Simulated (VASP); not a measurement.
# Li4Mn3CoO8 (P1) in VASP: notebook

Li4Mn3CoO8 is run at these levels: LDA; tasks: single point.

All numbers are computed with VASP 6.6.1; they aren't measurements. Logs are shortened: lines on timing, memory, paths and dates and some standing lists are left out, and cuts for length are marked.

**1. The cell of the first run**

The typed cell holds 32 atoms: a = 6.228 Å, b = 6.168 Å, c = 8.221 Å, α = 90.34°, β = 90.83°, γ = 95.35°.

**2. Single point, LDA, collinear spin, ferromagnetic start**

INCAR

```
SYSTEM = Li4Mn3CoO8
PREC = Accurate
ENCUT = 520
EDIFF = 1E-6
ISMEAR = -1
SIGMA = 0.05
LREAL = Auto
LASPH = .TRUE.
NELM = 150
ALGO = Normal
ISIF = 2
LWAVE = .FALSE.
LCHARG = .FALSE.
ISPIN = 2
MAGMOM = 0 0 0 0 0 0 0 0 3.5 3.5 3.5 3.5 3.5 3.5 1.8 1.8 0 0 0 0 0 0 0 0 0 0 0 0 0 0 0 0
LORBIT = 11
LMAXMIX = 4
GGA = CA
NBANDS = 134
LUSENCCL = .FALSE.
```

KPOINTS

```
regular mesh
0
G
  2 2 2
  0 0 0
```

POSCAR

```
Li4Mn3CoO8
1.0
    6.2276420000      0.0000000000      0.0000000000
   -0.5748180000      6.1413850000      0.0000000000
   -0.1193010000     -0.0608270000      8.2197180000
Li Mn Co O
8 6 2 16
Direct
   -0.0226740850      0.5009836710      0.0202805011
    0.2595680562      0.7744724381      0.2339982953
    0.2280150575      0.2221232766      0.7536876569
    0.0187095536      0.0298342571      0.4590668439
    0.4662008398      0.5251261126      0.0098908503
    0.8139468989      0.7434134037      0.2266744431
    0.7738362272      0.2599127852      0.7550015706
    0.5389915440      0.0074881323      0.4814885377
    0.2535462651      0.2506204068      0.2458843479
    0.0068895140      0.5032724178      0.4946763380
    0.2387123234      0.7399124920      0.7543932772
    0.7486452914      0.2387836182      0.2492664590
    0.4974762343      0.5022246368      0.5072558450
    0.7442492193      0.7494152004      0.7455121940
    0.0019758338     -0.0013760999      0.0008029473
    0.5005027621     -0.0069230579      0.0145138799
    0.1920276871      0.7690564680      0.9908734095
    0.0277373526      0.0553799962      0.2188152927
    0.0104723770      0.5370104014      0.7395995824
    0.2822807553      0.2656015071      0.4892746929
    0.2718741575      0.1994122648      0.0109736125
    0.4495980383      0.4578498077      0.2586341770
    0.4979156374      0.9930119005      0.7639434832
    0.2359448427      0.7457545661      0.5205896358
    0.7364405824      0.7755628759      0.9688166918
    0.5199554830      0.0179198441      0.2589748213
    0.5071238878      0.5103574262      0.7562668208
    0.7853564504      0.2788152317      0.4983260983
    0.7640477410      0.1996661085      0.0037227555
    0.9888009047      0.4871871273      0.2351540527
    0.9914929889      1.0024308885      0.7564736406
    0.7326280003      0.7622692265      0.5094578670
```

Potentials or basis: VASP PAW LDA potentials, release 64 (Li_sv, Mn_pv, Co, O).

Started as:

```bash
cat potpaw_LDA.64/Li_sv/POTCAR potpaw_LDA.64/Mn_pv/POTCAR potpaw_LDA.64/Co/POTCAR potpaw_LDA.64/O/POTCAR > POTCAR
mpirun -np 1 vasp_std > vasp.out
```

OUTCAR:

```text
SYSTEM = Li4Mn3CoO8
   PREC = Accurate
   ENCUT = 520
   EDIFF = 1E-6
   ISMEAR = -1
   LREAL = Auto
   LASPH = .TRUE.
   NELM = 150
   ISIF = 2
   ISPIN = 2
   LORBIT = 11
   GGA = CA

 ion  position               nearest neighbor table
   1  0.977  0.501  0.020-  30 1.77  17 2.05  29 2.18   6 2.54  12 2.81
   2  0.260  0.774  0.234-  17 2.04  26 2.11  16 2.66
   3  0.228  0.222  0.754-  31 1.91  21 2.14  20 2.22  15 2.79
   4  0.019  0.030  0.459-  18 1.98  20 2.10  28 2.24   9 2.61  12 2.79
   5  0.466  0.525  0.010-  22 2.09  27 2.11  25 2.21  21 2.25   9 2.84
   6  0.814  0.743  0.227-  30 2.00  25 2.18  18 2.24   1 2.54  15 2.66
   7  0.774  0.260  0.755-  29 2.08  28 2.12  19 2.16  31 2.18  23 2.27
   8  0.539  0.007  0.481-  26 1.83  32 2.03  28 2.16  12 2.67
   9  0.254  0.251  0.246-  22 1.69  18 1.77  21 1.96  20 2.01  26 2.29  30 2.30   4 2.61   5 2.84
                            15 2.89  13 2.96  16 3.00  10 3.08  12 3.09  12 3.14
  10  0.007  0.503  0.495-  28 1.86  24 1.98  19 2.02  30 2.14  20 2.36  32 2.45  11 2.87  12 2.95
                            13 3.06   9 3.08  14 3.12  13 3.18
  11  0.239  0.740  0.754-  19 1.81  24 1.92  17 1.98  23 2.14  27 2.29  31 2.34  10 2.87  16 3.01
                            15 3.05  13 3.06  14 3.09  14 3.15
  12  0.749  0.239  0.249-  26 1.88  29 2.04  30 2.04  28 2.07  18 2.18  22 2.40   8 2.67   4 2.79
                            16 2.80   1 2.81  10 2.95  15 3.06   9 3.09   9 3.14
  13  0.497  0.502  0.507-  20 1.89  27 2.05  32 2.07  22 2.07  24 2.32  28 2.36  14 2.82   9 2.96
                            10 3.06  11 3.06  10 3.18
  14  0.744  0.749  0.746-  25 1.84  32 1.94  27 1.99  31 2.09  19 2.21  23 2.25  13 2.82  15 2.96
                            11 3.09  10 3.12  11 3.15
  15  0.002  0.999  0.001-  18 1.83  17 1.93  21 1.99  31 2.01  29 2.02  25 2.06   6 2.66   3 2.79
                             9 2.89  14 2.96  11 3.05  12 3.06  16 3.11  16 3.12
  16  0.501  0.993  0.015-  29 1.99  21 2.00  26 2.02  23 2.06  25 2.12  17 2.26   2 2.66  12 2.80
                             9 3.00  11 3.01  15 3.11  15 3.12
  17  0.192  0.769  0.991-  15 1.93  11 1.98   2 2.04   1 2.05  16 2.26
  18  0.028  0.055  0.219-   9 1.77  15 1.83   4 1.98  12 2.18   6 2.24
  19  0.010  0.537  0.740-  11 1.81  10 2.02   7 2.16  14 2.21
  20  0.282  0.266  0.489-  13 1.89   9 2.01   4 2.10   3 2.22  10 2.36
  21  0.272  0.199  0.011-   9 1.96  15 1.99  16 2.00   3 2.14   5 2.25
  22  0.450  0.458  0.259-   9 1.69  13 2.07   5 2.09  12 2.40
  23  0.498  0.993  0.764-  16 2.06  11 2.14  14 2.25   7 2.27
  24  0.236  0.746  0.521-  11 1.92  10 1.98  13 2.32
  25  0.736  0.776  0.969-  14 1.84  15 2.06  16 2.12   6 2.18   5 2.21
  26  0.520  0.018  0.259-   8 1.83  12 1.88  16 2.02   2 2.11   9 2.29
  27  0.507  0.510  0.756-  14 1.99  13 2.05   5 2.11  11 2.29
  28  0.785  0.279  0.498-  10 1.86  12 2.07   7 2.12   8 2.16   4 2.24  13 2.36
  29  0.764  0.200  0.004-  16 1.99  15 2.02  12 2.04   7 2.08   1 2.18
  30  0.989  0.487  0.235-   1 1.77   6 2.00  12 2.04  10 2.14   9 2.30
  31  0.991  0.002  0.756-   3 1.91  15 2.01  14 2.09   7 2.18  11 2.34
  32  0.733  0.762  0.509-  14 1.94   8 2.03  13 2.07  10 2.45

  LATTYP: Found a triclinic cell.
 ALAT       =    12.3469722982
 B/A-ratio  =     1.1604438516
 C/A-ratio  =     0.6658157612
 COS(alpha) =     0.0011290893
 COS(beta)  =     0.6701307287
 COS(gamma) =     0.7108245163

  Lattice vectors:

 A1 = (   6.9217610000,  -6.0805580000,  -8.2197180000)
 A2 = (   7.3772780000, -12.2827700000,   0.0000000000)
 A3 = (   0.1193010000,   0.0608270000,  -8.2197180000)

Analysis of symmetry for initial positions (statically):
=====================================================================
 Subroutine PRICEL returns:
 Original cell was already a primitive cell.

 Routine SETGRP: Setting up the symmetry group for a
 triclinic supercell.

 Subroutine GETGRP returns: Found  1 space group operations
 (whereof  1 operations were pure point group operations)
 out of a pool of  2 trial point group operations.

The static configuration has the point symmetry C_1 .

Analysis of symmetry for dynamics (positions and initial velocities):
=====================================================================
 Subroutine PRICEL returns:
 Original cell was already a primitive cell.

 Routine SETGRP: Setting up the symmetry group for a
 triclinic supercell.

 Subroutine GETGRP returns: Found  1 space group operations
 (whereof  1 operations were pure point group operations)
 out of a pool of  2 trial point group operations.

The dynamic configuration has the point symmetry C_1 .

Analysis of structural, dynamic, and magnetic symmetry:
=====================================================================
 Subroutine PRICEL returns:
 Original cell was already a primitive cell.

 Routine SETGRP: Setting up the symmetry group for a
 triclinic supercell.

 Subroutine GETGRP returns: Found  1 space group operations
 (whereof  1 operations were pure point group operations)
 out of a pool of  2 trial point group operations.

[... 129 lines left out ...]
   dimension x,y,z NGXF=    96 NGYF=   96 NGZF=  128
   ions per type =               8   6   2  16
   NGX,Y,Z   is equivalent  to a cutoff of  12.81, 12.94, 12.94 a.u.
   NGXF,Y,Z  is equivalent  to a cutoff of  25.63, 25.87, 25.88 a.u.
 SYSTEM =  Li4Mn3CoO8
   PREC   = accura    normal or accurate (medium, high low for compatibility)
   ISTART =      0    job   : 0-new  1-cont  2-samecut
   ICHARG =      2    charge: 1-file 2-atom 10-const
   ISPIN  =      2    spin polarized calculation?
   LNONCOLLINEAR =      F non collinear calculations
   LSORBIT =      F    spin-orbit coupling
   LASPH  =      T    aspherical Exc in radial PAW
   ENCUT  =  520.0 eV  38.22 Ry    6.18 a.u.  11.58 11.47 15.29*2*pi/ulx,y,z
   NELM   =    150;   NELMIN=  2; NELMDL= -5     # of ELM steps
   EDIFF  = 0.1E-05   stopping-criterion for ELM
   LREAL  =      T    real-space projection
   EDIFFG = 0.1E-04   stopping-criterion for IOM
   NSW    =      0    number of steps for IOM
   IBRION =     -1    ionic relax: 0-MD 1-quasi-New 2-CG
   NFREE  =      0    steps in history (QN), initial steepest desc. (CG)
   ISIF   =      2    stress and relaxation
   ISYM   =      2    0-nonsym 1-usesym 2-fastsym
   POTIM  = 0.5000    time-step for ionic-motion
   TEBEG  =    0.0;   TEEND  =   0.0 temperature during run
   PSTRESS=    0.0 pullay stress
   NELECT =     216.0000    total number of electrons
   NUPDOWN=      -1.0000    fix difference up-down
   EMIN   =  10.00;   EMAX   =-10.00  energy-range for DOS
   EFERMI =   0.00;   METHOD = LEGACY
   ISMEAR =    -1;   SIGMA  =   0.05  broadening in eV -4-tet -1-fermi 0-gaus
   EFERMI_NEDOS =   21; number of points for ismear=-14 and -15
   IALGO  =     38    algorithm
   IMIX   =      4    mixing-type and parameters
     AMIX     =   0.40;   BMIX     =  1.00
     AMIX_MAG =   1.60;   BMIX_MAG =  1.00
  volume/ion in A,a.u.               =       9.82        66.30
  Fermi-wavevector in a.u.,A,eV,Ry     =   1.444587  2.729874 28.393079  2.086832
  Thomas-Fermi vector in A             =   2.562865
   LORBIT       =     11    0 simple, 1 ext, 2 COOP (PROOUT), +10 PAW based schemes
   GGA     = CA    functional components
   LHFCALC =     F    Hartree Fock is set to
   AEXX    =    0.0000 exact exchange contribution
   IVDW    =     0    specifies the selected vdW correction
   LEPSILON=     F    determine dielectric tensor
   LRPA    =     F    only Hartree local field effects (RPA)
 spin polarized calculation
  energy-cutoff  :      520.00
  volume of cell :      314.37
 maximum number of plane-waves:      8494
 NGX is ok and might be reduce to    48

 number of electron     216.0000017 magnetization      22.2802280

 Free energy of the ion-electron system (eV)
  ---------------------------------------------------
  ext. energy  EPLUGINS =         0.00000000
  ---------------------------------------------------
  free energy    TOTEN  =      -233.84030427 eV

  energy without entropy =     -233.76188677  energy(sigma->0) =     -233.80109552

 E-fermi :   4.8436     XC(G=0): -11.3949

 val. band max:        4.8219774557   @ k =   0.0000   0.5000   0.0000
 cond. band min:       4.9037998686   @ k =   0.5000   0.0000   0.5000
 fundamental gap:      0.0818224129
 Fermi energy:         4.8436253307

 spin component 1

 k-point     1 :       0.0000    0.0000    0.0000
  band No.  band energies     occupation
      1     -45.6618      1.00000
      2     -45.6235      1.00000
      3     -45.5520      1.00000
      4     -45.5288      1.00000
      5     -45.5170      1.00000
      6     -45.4640      1.00000
[... 973 lines left out ...]
    119       4.5945      0.99318
    120       4.6418      0.98264
 Fermi energy:         4.8436253307

 spin component 2

 k-point     1 :       0.0000    0.0000    0.0000
  band No.  band energies     occupation
      1     -42.4263      1.00000
      2     -42.4083      1.00000
      3     -42.3667      1.00000
      4     -42.2788      1.00000
      5     -42.2370      1.00000
      6     -42.1266      1.00000
[... 973 lines left out ...]
    119       6.5091      0.00000
    120       6.5924      0.00000
 [bands above 120 left out]

------------------------ aborting loop because EDIFF is reached ----------------------------------------

  FORCE on cell =-STRESS in cart. coord.  units (eV):
  Direction    XX          YY          ZZ          XY          YZ          ZX
  --------------------------------------------------------------------------------------
  -------------------------------------------------------------------------------------
  Total      -30.6860022    -25.0808756    -35.8148683      1.2288552     -3.5780298     -0.6240277
  in kB     -156.3882115   -127.8222315   -182.5269765      6.2627403    -18.2350793     -3.1802964
  external PRESSURE =    -155.5791398 kB  Pullay stress =       0.0000000 kB

 VOLUME and BASIS-vectors are now :
 -----------------------------------------------------------------------------
  energy-cutoff  :      520.00
  volume of cell :      314.37
      direct lattice vectors                 reciprocal lattice vectors
     6.227642000  0.000000000  0.000000000     0.160574420  0.015029357  0.002441797
    -0.574818000  6.141385000  0.000000000    -0.000000000  0.162829720  0.001204961
    -0.119301000 -0.060827000  8.219718000     0.000000000 -0.000000000  0.121658675

 POSITION                                       TOTAL-FORCE (eV/Angst)
 -----------------------------------------------------------------------------------
      5.79604      3.07550      0.16670         0.040715      0.079898     -0.966359
      1.14340      4.74210      1.92340         0.105740     -0.197502      0.147528
      1.20240      1.31830      6.19510         0.590076     -0.067921      0.008864
      0.04460      0.15530      3.77340        -0.015790     -0.346100      1.021555
      2.60030      3.22440      0.08130         0.143710     -0.230740     -0.313490
      4.61460      4.55180      1.86320        -0.379562      0.195681      0.082203
[... 24 lines left out ...]
      6.08302     -0.03108      6.21800        -0.633744     -1.409113      0.955134
      4.06360      4.65040      4.18760        -0.480043     -1.621760      0.427147
 -----------------------------------------------------------------------------------
    total drift:                               -0.002993      0.008606     -0.001435

  FREE ENERGIE OF THE ION-ELECTRON SYSTEM (eV)
  ---------------------------------------------------
  free  energy   TOTEN  =      -233.8403042709 eV

  energy  without entropy=     -233.7618867651  energy(sigma->0) =     -233.80109552

 total charge

# of ion       s       p       d       tot
------------------------------------------
    1        2.021   0.080   0.000   2.101
    2        2.010   0.056   0.000   2.066
    3        2.013   0.060   0.000   2.074
    4        2.012   0.060   0.000   2.072
    5        2.009   0.053   0.000   2.063
    6        2.010   0.056   0.000   2.066
[... 24 lines left out ...]
   31        1.550   3.366   0.000   4.916
   32        1.548   3.384   0.000   4.933
--------------------------------------------------
tot         43.426  93.922  44.175 181.524

 magnetization (x)

# of ion       s       p       d       tot
------------------------------------------
    1        0.001  -0.001   0.000  -0.000
    2        0.001   0.001   0.000   0.002
    3        0.001   0.000   0.000   0.002
    4        0.001   0.000   0.000   0.001
    5        0.001   0.000   0.000   0.001
    6        0.001   0.002   0.000   0.003
[... 24 lines left out ...]
   31        0.007   0.059   0.000   0.065
   32        0.006   0.094   0.000   0.100
--------------------------------------------------
tot          0.281   1.120  19.779  21.180
```

It took 13 min on 1 × NVIDIA H100 80GB with 1 thread of AMD EPYC 7R13 (Zen 3), shared host; peak memory 1.7 GiB.

What came out:

| Item | Value |
| --- | --- |
| Free energy | -233.8403 eV |
| Largest force | 5.089 eV/Å |
| Net moment | 22.28 μB per cell |
| Site moments | Li -0.00, +0.00 (each value once); Mn +3.24, +3.56, +3.41, +3.46, +3.61, +3.21; Co -0.01, -0.36; O -0.01, +0.08, +0.06, +0.12, +0.02, +0.09, +0.11, +0.01, +0.10, +0.07 (each value once) μB |
| Valence electrons inside the program's atomic spheres | Li 2.10, 2.07, 2.06, 2.09 (each value once); Mn 11.89, 11.49, 11.56, 11.50, 11.44, 11.53; Co 8.26, 8.03; O 4.94, 5.05, 4.98, 4.96, 4.93, 5.02, 4.87, 4.95, 4.97, 4.92, 4.91 (each value once) |

Forces on the atoms (eV/Å):
```
Li   0.041  0.080 -0.966
Li   0.106 -0.198  0.148
Li   0.590 -0.068  0.009
Li  -0.016 -0.346  1.022
Li   0.144 -0.231 -0.313
Li  -0.380  0.196  0.082
Li  -0.254 -0.486  0.094
Li  -0.220 -0.240  0.871
Mn  -0.562 -1.195 -0.545
Mn   0.313  0.833  0.118
Mn   1.068  2.567  0.473
Mn   0.558  0.546 -0.906
Mn  -0.032  0.242 -0.178
Mn   0.061  1.879  0.155
Co  -0.488  0.472 -2.677
Co   0.176  0.635 -2.080
O    1.250  0.493 -0.214
O   -1.859 -2.739  1.826
O   -1.257 -0.951 -0.718
O   -0.713  0.205  0.168
O   -0.093 -0.276  0.379
O    3.494  3.693  0.235
O   -0.594 -1.872  1.309
O   -0.322 -1.028 -0.510
O    0.243  0.357  1.529
O    0.137 -0.002 -1.542
O    0.305  0.938 -1.497
O   -0.163 -0.053 -1.304
O    0.329 -0.236  1.426
O   -0.748 -0.184  2.225
O   -0.634 -1.409  0.955
O   -0.480 -1.622  0.427
```

Levels at points of the mesh, in eV from the Fermi level:
Spin up:
```csv
k point,band 116,band 117,band 118,band 119,band 120,band 121,band 122,band 123
"(0.00, 0.00, 0.00)",-0.37,-0.29,-0.14,0.12,0.23,0.31,0.42,0.52
"(0.50, 0.00, 0.00)",-0.50,-0.42,-0.23,-0.22,-0.05,0.29,0.40,0.45
"(0.00, 0.50, 0.00)",-0.38,-0.28,-0.12,-0.02,0.12,0.29,0.46,0.51
"(0.50, 0.50, 0.00)",-0.48,-0.43,-0.35,-0.27,-0.12,0.09,0.28,0.44
"(0.00, 0.00, 0.50)",-0.35,-0.09,-0.04,-0.03,0.17,0.40,0.50,0.54
"(0.50, 0.00, 0.50)",-0.51,-0.40,-0.27,-0.21,-0.06,0.23,0.29,0.48
"(0.00, 0.50, 0.50)",-0.44,-0.30,-0.11,-0.05,0.11,0.19,0.39,0.50
"(0.50, 0.50, 0.50)",-0.47,-0.43,-0.30,-0.25,-0.20,0.30,0.36,0.43
```
Spin down:
```tsv
k point	band 94	band 95	band 96	band 97	band 98	band 99	band 100	band 101
(0.00, 0.00, 0.00)	-0.91	-0.80	-0.65	-0.09	0.17	0.25	0.33	0.40
(0.50, 0.00, 0.00)	-0.80	-0.78	-0.70	-0.08	0.14	0.36	0.41	0.46
(0.00, 0.50, 0.00)	-0.90	-0.74	-0.63	-0.09	0.15	0.28	0.36	0.46
(0.50, 0.50, 0.00)	-0.79	-0.74	-0.70	-0.10	0.09	0.38	0.40	0.42
(0.00, 0.00, 0.50)	-0.89	-0.76	-0.64	0.08	0.17	0.18	0.32	0.41
(0.50, 0.00, 0.50)	-0.82	-0.77	-0.70	-0.16	0.06	0.30	0.37	0.43
(0.00, 0.50, 0.50)	-0.89	-0.77	-0.69	-0.22	0.25	0.29	0.37	0.40
(0.50, 0.50, 0.50)	-0.80	-0.75	-0.70	-0.05	0.18	0.41	0.43	0.47
```

Caveat: the k points lie up to 0.51 Å⁻¹ apart; the cutoff is under 1.25 times the usual one of these potentials, so pressure, stress and relaxed cells hold a basis-set (Pulay) error; semilocal functionals often make such compounds metallic where correlation or magnetic order opens a gap, which also shifts bond lengths; the run started ferromagnetic, and an antiferromagnetic order may lie lower in energy; forces of over 1 eV/Å act on the atoms, so gaps and moduli don't describe the material at rest.

[end of part 1 of 2]
